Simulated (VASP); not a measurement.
# Sn2As (Fm-3m) in VASP: single point with PBE

Aim: the single point of Sn2As with PBE.

All numbers are computed with VASP 6.6.1; they aren't measurements. Logs are shortened: lines on timing, memory, paths and dates and some standing lists are left out, and cuts for length are marked.

## 1. The cell of the first run

Symmetry: Fm-3m, No. 225, cubic system. Conventional cell: a = 7.032 Å, b = 7.032 Å, c = 7.032 Å, α = 90.00°, β = 90.00°, γ = 90.00°. Sn (site symmetry -43m) has 4 As at 3.04 Å and 6 Sn at 3.52 Å within 4.0 Å. Within 4.0 Å of As (site symmetry m-3m) lie 8 Sn at 3.04 Å.

## 2. Single point, PBE

INCAR

```
ALGO = Normal
EDIFF = 1E-6
ENCUT = 500
GGA = PE
GGA_COMPAT = False
ISIF = 2
ISMEAR = 0
LASPH = True
LCHARG = False
LREAL = False
LWAVE = False
NBANDS = 24
NELM = 120
PREC = Accurate
SIGMA = 0.1
```

KPOINTS

```
k-points
0
Gamma
  12 12 12
```

POSCAR

```
Sn2As
1.0
    0.0000000000      3.5159057276      3.5159057276
    3.5159057276      0.0000000000      3.5159057276
    3.5159057276      3.5159057276      0.0000000000
Sn As
2 1
Direct
    0.2500000000      0.2500000000      0.2500000000
    0.7500000000      0.7500000000      0.7500000000
    0.0000000000      0.0000000000      0.0000000000
```

Potentials or basis: VASP PAW PBE potentials, release 64 (Sn_d, As).

Launch:

```
> cat potpaw_PBE.64/Sn_d/POTCAR potpaw_PBE.64/As/POTCAR > POTCAR
> mpirun -np 1 vasp_std > vasp.out
```

OUTCAR:

```text
EDIFF = 1E-6
   ENCUT = 500
   GGA = PE
   ISIF = 2
   ISMEAR = 0
   LASPH = True
   LREAL = False
   NELM = 120
   PREC = Accurate

 ion  position               nearest neighbor table
   1  0.250  0.250  0.250-   3 3.04   3 3.04   3 3.04   3 3.04   2 3.52   2 3.52   2 3.52   2 3.52
                             2 3.52   2 3.52
   2  0.750  0.750  0.750-   3 3.04   3 3.04   3 3.04   3 3.04   1 3.52   1 3.52   1 3.52   1 3.52
                             1 3.52   1 3.52
   3  0.000  0.000  0.000-   2 3.04   2 3.04   2 3.04   1 3.04   2 3.04   1 3.04   1 3.04   1 3.04

  LATTYP: Found a face centered cubic cell.
 ALAT       =     7.0318114552

  Lattice vectors:

 A1 = (   0.0000000000,   3.5159057276,   3.5159057276)
 A2 = (   3.5159057276,   0.0000000000,   3.5159057276)
 A3 = (   3.5159057276,   3.5159057276,   0.0000000000)

Analysis of symmetry for initial positions (statically):
=====================================================================
 Subroutine PRICEL returns:
 Original cell was already a primitive cell.

 Routine SETGRP: Setting up the symmetry group for a
 face centered cubic supercell.

 Subroutine GETGRP returns: Found 48 space group operations
 (whereof 48 operations were pure point group operations)
 out of a pool of 48 trial point group operations.

The static configuration has the point symmetry O_h .

Analysis of symmetry for dynamics (positions and initial velocities):
=====================================================================
 Subroutine PRICEL returns:
 Original cell was already a primitive cell.

 Routine SETGRP: Setting up the symmetry group for a
 face centered cubic supercell.

 Subroutine GETGRP returns: Found 48 space group operations
 (whereof 48 operations were pure point group operations)
 out of a pool of 48 trial point group operations.

The dynamic configuration has the point symmetry O_h .

 Subroutine INISYM returns: Found 48 space group operations
 (whereof 48 operations are pure point group operations),
 and found     1 'primitive' translations

----------------------------------------------------------------------------------------

                                     Primitive cell

  volume of cell :      86.9244

  direct lattice vectors                    reciprocal lattice vectors
     0.000000000  3.515905728  3.515905728    -0.142210866  0.142210866  0.142210866
     3.515905728  0.000000000  3.515905728     0.142210866 -0.142210866  0.142210866
     3.515905728  3.515905728  0.000000000     0.142210866  0.142210866 -0.142210866

  length of vectors
     4.972241564  4.972241564  4.972241564     0.246316446  0.246316446  0.246316446

  position of ions in fractional coordinates (direct lattice)
     0.250000000  0.250000000  0.250000000
     0.750000000  0.750000000  0.750000000
     0.000000000  0.000000000  0.000000000

  ion indices of the primitive-cell ions
   primitive index   ion index
                 1           1
                 2           2
                 3           3

----------------------------------------------------------------------------------------

 KPOINTS: k-points

Automatic generation of k-mesh.
 Grid dimensions read from file:
 generate k-points for:   12   12   12

 Generating k-lattice:

  Cartesian coordinates                     Fractional coordinates (reciprocal lattice)
    -0.011850906  0.011850906  0.011850906     0.083333333  0.000000000  0.000000000
     0.011850906 -0.011850906  0.011850906     0.000000000  0.083333333  0.000000000
     0.011850906  0.011850906 -0.011850906     0.000000000  0.000000000  0.083333333

  Length of vectors
     0.020526371  0.020526371  0.020526371

  Shift w.r.t. Gamma in fractional coordinates (k-lattice)
     0.000000000  0.000000000  0.000000000

 Subroutine IBZKPT returns following result:
 ===========================================

 Found     72 irreducible k-points:

 Following reciprocal coordinates:
            Coordinates               Weight
  0.000000  0.000000  0.000000      1.000000
  0.083333  0.000000  0.000000      8.000000
  0.166667  0.000000  0.000000      8.000000
  0.250000  0.000000  0.000000      8.000000
  0.333333  0.000000  0.000000      8.000000
  0.416667  0.000000  0.000000      8.000000
[... 16 lines left out ...]
  0.500000  0.166667  0.000000     24.000000
 -0.416667  0.166667  0.000000     24.000000
 [... further k-points ...]
   k-points           NKPTS =     72   k-points in BZ     NKDIM =     72   number of bands    NBANDS=     24
   number of dos      NEDOS =    301   number of ions     NIONS =      3
   total plane-waves  NPLWV =  46656
   dimension x,y,z NGX =    36 NGY =   36 NGZ =   36
   dimension x,y,z NGXF=    72 NGYF=   72 NGZF=   72
   ions per type =               2   1
   NGX,Y,Z   is equivalent  to a cutoff of  12.04, 12.04, 12.04 a.u.
   NGXF,Y,Z  is equivalent  to a cutoff of  24.07, 24.07, 24.07 a.u.
 SYSTEM =  unknown system
   PREC   = accura    normal or accurate (medium, high low for compatibility)
   ISTART =      0    job   : 0-new  1-cont  2-samecut
   ICHARG =      2    charge: 1-file 2-atom 10-const
   ISPIN  =      1    spin polarized calculation?
   LNONCOLLINEAR =      F non collinear calculations
   LSORBIT =      F    spin-orbit coupling
   LASPH  =      T    aspherical Exc in radial PAW
   ENCUT  =  500.0 eV  36.75 Ry    6.06 a.u.   9.07  9.07  9.07*2*pi/ulx,y,z
   NELM   =    120;   NELMIN=  2; NELMDL= -5     # of ELM steps
   EDIFF  = 0.1E-05   stopping-criterion for ELM
   LREAL  =      F    real-space projection
   EDIFFG = 0.1E-04   stopping-criterion for IOM
   NSW    =      0    number of steps for IOM
   IBRION =     -1    ionic relax: 0-MD 1-quasi-New 2-CG
   NFREE  =      0    steps in history (QN), initial steepest desc. (CG)
   ISIF   =      2    stress and relaxation
   ISYM   =      2    0-nonsym 1-usesym 2-fastsym
   POTIM  = 0.5000    time-step for ionic-motion
   TEBEG  =    0.0;   TEEND  =   0.0 temperature during run
   PSTRESS=    0.0 pullay stress
   NELECT =      33.0000    total number of electrons
   NUPDOWN=      -1.0000    fix difference up-down
   EMIN   =  10.00;   EMAX   =-10.00  energy-range for DOS
   EFERMI =   0.00;   METHOD = LEGACY
   ISMEAR =     0;   SIGMA  =   0.10  broadening in eV -4-tet -1-fermi 0-gaus
   EFERMI_NEDOS =   21; number of points for ismear=-14 and -15
   IALGO  =     38    algorithm
   IMIX   =      4    mixing-type and parameters
     AMIX     =   0.40;   BMIX     =  1.00
     AMIX_MAG =   1.60;   BMIX_MAG =  1.00
  volume/ion in A,a.u.               =      28.97       195.53
  Fermi-wavevector in a.u.,A,eV,Ry     =   1.185402  2.240085 19.118600  1.405177
  Thomas-Fermi vector in A             =   2.321596
   LORBIT       =      0    0 simple, 1 ext, 2 COOP (PROOUT), +10 PAW based schemes
   GGA     = PE    functional components
   LHFCALC =     F    Hartree Fock is set to
   AEXX    =    0.0000 exact exchange contribution
   IVDW    =     0    specifies the selected vdW correction
   LEPSILON=     F    determine dielectric tensor
   LRPA    =     F    only Hartree local field effects (RPA)
 non-spin polarized calculation
 Gauss-broadening in eV      SIGMA  =   0.10
  energy-cutoff  :      500.00
  volume of cell :       86.92
 maximum number of plane-waves:      2229
   NGX = 19   NGY = 19   NGZ = 19

 number of electron      33.0000021 magnetization

 Free energy of the ion-electron system (eV)
  ---------------------------------------------------
  ext. energy  EPLUGINS =         0.00000000
  ---------------------------------------------------
  free energy    TOTEN  =       -11.81807072 eV

  energy without entropy =      -11.80670161  energy(sigma->0) =      -11.81238616

 E-fermi :   6.1702     XC(G=0):  -9.5023

 val. band max:        6.1538839055   @ k =  -0.4167   0.3333   0.1667
 cond. band min:       6.1769724831   @ k =   0.5000   0.3333   0.0833
 fundamental gap:      0.0230885776
 Fermi energy:         6.1702183531

 k-point     1 :       0.0000    0.0000    0.0000
  band No.  band energies     occupation
      1     -15.6572      2.00000
      2     -15.6572      2.00000
      3     -15.6183      2.00000
      4     -15.6183      2.00000
      5     -15.6183      2.00000
      6     -15.5543      2.00000
[... 16 lines left out ...]
     23      11.1901      0.00000
     24      11.1901      0.00000

 k-point     2 :       0.0833    0.0000    0.0000
  band No.  band energies     occupation
      1     -15.6547      2.00000
      2     -15.6547      2.00000
      3     -15.6174      2.00000
      4     -15.6171      2.00000
      5     -15.6171      2.00000
      6     -15.5553      2.00000
[... 16 lines left out ...]
     23      11.6127      0.00000
     24      11.6127      0.00000

 k-point     3 :       0.1667    0.0000    0.0000
  band No.  band energies     occupation
      1     -15.6473      2.00000
      2     -15.6473      2.00000
      3     -15.6148      2.00000
      4     -15.6135      2.00000
      5     -15.6135      2.00000
      6     -15.5584      2.00000
[... 16 lines left out ...]
     23      12.5253      0.00000
     24      12.5253      0.00000

 k-point     4 :       0.2500    0.0000    0.0000
  band No.  band energies     occupation
      1     -15.6356      2.00000
      2     -15.6356      2.00000
      3     -15.6104      2.00000
      4     -15.6080      2.00000
      5     -15.6080      2.00000
      6     -15.5635      2.00000
[... 16 lines left out ...]
     23      13.5337      0.00000
     24      13.6000      0.00000

 k-point     5 :       0.3333    0.0000    0.0000
  band No.  band energies     occupation
      1     -15.6202      2.00000
      2     -15.6202      2.00000
      3     -15.6045      2.00000
      4     -15.6009      2.00000
      5     -15.6009      2.00000
      6     -15.5700      2.00000
[... 451 lines left out ...]
 k-point    22 :       0.4167    0.1667    0.0000
  band No.  band energies     occupation
      1     -15.6335      2.00000
      2     -15.6135      2.00000
      3     -15.5917      2.00000
      4     -15.5904      2.00000
      5     -15.5894      2.00000
      6     -15.5782      2.00000
[... 16 lines left out ...]
     23      12.5581      0.00000
     24      12.9252      0.00000

 k-point    23 :       0.5000    0.1667    0.0000
  band No.  band energies     occupation
      1     -15.6181      2.00000
      2     -15.6070      2.00000
      3     -15.5939      2.00000
      4     -15.5872      2.00000
      5     -15.5860      2.00000
      6     -15.5826      2.00000
[... 16 lines left out ...]
     23      12.9134      0.00000
     24      13.0139      0.00000

 k-point    24 :      -0.4167    0.1667    0.0000
  band No.  band energies     occupation
      1     -15.6104      2.00000
      2     -15.6013      2.00000
      3     -15.6004      2.00000
      4     -15.5922      2.00000
      5     -15.5907      2.00000
      6     -15.5783      2.00000
[... 16 lines left out ...]
     23      12.7910      0.00000
     24      13.5130      0.00000

 [... further k-points ...]

------------------------ aborting loop because EDIFF is reached ----------------------------------------

  FORCE on cell =-STRESS in cart. coord.  units (eV):
  Direction    XX          YY          ZZ          XY          YZ          ZX
  --------------------------------------------------------------------------------------
  -------------------------------------------------------------------------------------
  Total        0.0098090      0.0098090      0.0098090     -0.0000000     -0.0000000      0.0000000
  in kB        0.1807987      0.1807987      0.1807987     -0.0000000     -0.0000000      0.0000000
  external PRESSURE =       0.1807987 kB  Pullay stress =       0.0000000 kB

 VOLUME and BASIS-vectors are now :
 -----------------------------------------------------------------------------
  energy-cutoff  :      500.00
  volume of cell :       86.92
      direct lattice vectors                 reciprocal lattice vectors
     0.000000000  3.515905728  3.515905728    -0.142210866  0.142210866  0.142210866
     3.515905728  0.000000000  3.515905728     0.142210866 -0.142210866  0.142210866
     3.515905728  3.515905728  0.000000000     0.142210866  0.142210866 -0.142210866

 POSITION                                       TOTAL-FORCE (eV/Angst)
 -----------------------------------------------------------------------------------
      1.75795      1.75795      1.75795        -0.000000     -0.000000     -0.000000
      5.27386      5.27386      5.27386         0.000000      0.000000      0.000000
      0.00000      0.00000      0.00000        -0.000000      0.000000      0.000000
 -----------------------------------------------------------------------------------
    total drift:                                0.000000      0.000000      0.000000

  FREE ENERGIE OF THE ION-ELECTRON SYSTEM (eV)
  ---------------------------------------------------
  free  energy   TOTEN  =       -11.8180707154 eV

  energy  without entropy=      -11.8067016133  energy(sigma->0) =      -11.81238616
```

It took 2 min on 1 thread of Intel Xeon 8481C, shared host; peak memory 0.28 GiB.

Results:

| Quantity | Value |
| --- | --- |
| Free energy | -11.8181 eV |
| Pressure | 0.0 GPa |
| Band gap on the k mesh | zero (an odd number of electrons rules out a gap without spin polarisation) |

Levels at points of the mesh, in eV from the Fermi level:
```tsv
k point	band 14	band 15	band 16	band 17	band 18	band 19
(0.00, 0.00, 0.00)	-2.34	-2.34	-2.34	-1.24	-1.24	-1.24
(0.50, 0.00, 0.00)	-3.26	-3.26	-0.50	-0.41	-0.41	2.64
(0.50, 0.50, 0.00)	-4.48	-4.48	-2.08	1.47	3.32	3.32
```

Caveat: spin-orbit coupling is left out, which moves the levels of the heavy elements.

The gap in the log of VASP goes by the Fermi energy; the results here count the filled bands.